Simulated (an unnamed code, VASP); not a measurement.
InSb: VASP beside the unnamed code

```
CELL_PARAMETERS angstrom
0.00000 3.27951 3.27951
3.27951 0.00000 3.27951
3.27951 3.27951 0.00000
ATOMIC_POSITIONS crystal
In 0.00000 0.00000 0.00000
Sb 0.25000 0.25000 0.25000
```

Alike in both runs: task single point; functional PBE0; k mesh 4 × 4 × 4; no spin polarisation.

|  | VASP | unnamed code |
| --- | --- | --- |
| version | VASP 6.6.1 | unnamed code |
| potentials or method | VASP PAW PBE potentials, release 64 (In_d, Sb) | plane waves, PAW |
| plane-wave cutoff (eV) | 520 | 420 |
| occupations | gaussian, width 0.01 eV | fixed |
| valence electrons in the cell | 18 | 28 |

```csv
,VASP,unnamed code,unnamed code less VASP
gap on the k mesh at the Fermi level (eV),0.99,0.91,-0.081
pressure (GPa),-0.8,-0.3,+0.51
```

VASP's potentials hold 18 valence electrons a cell and the unnamed code's 28, so a difference there can come from the potentials and not from the codes. The unnamed code's warnings: little group invariance lost, stress exchange threshold loose, stress scf threshold loose.

Spin-orbit coupling is off throughout.

Time and hardware:

- unnamed code: 13 s of wall time on 4 threads of an Intel Xeon 6975P-C (Granite Rapids), started by `dft run input.yaml --threads 4 --pin off --max-ram 7372MiB --backend cpu --events-out ev --progress --plain --runs-dir out`.

Each time is that of a single run on a shared host, so it is rough. A run may also have computed things that aren't shown. The unnamed code was a development build. These times show the scale of the cost.
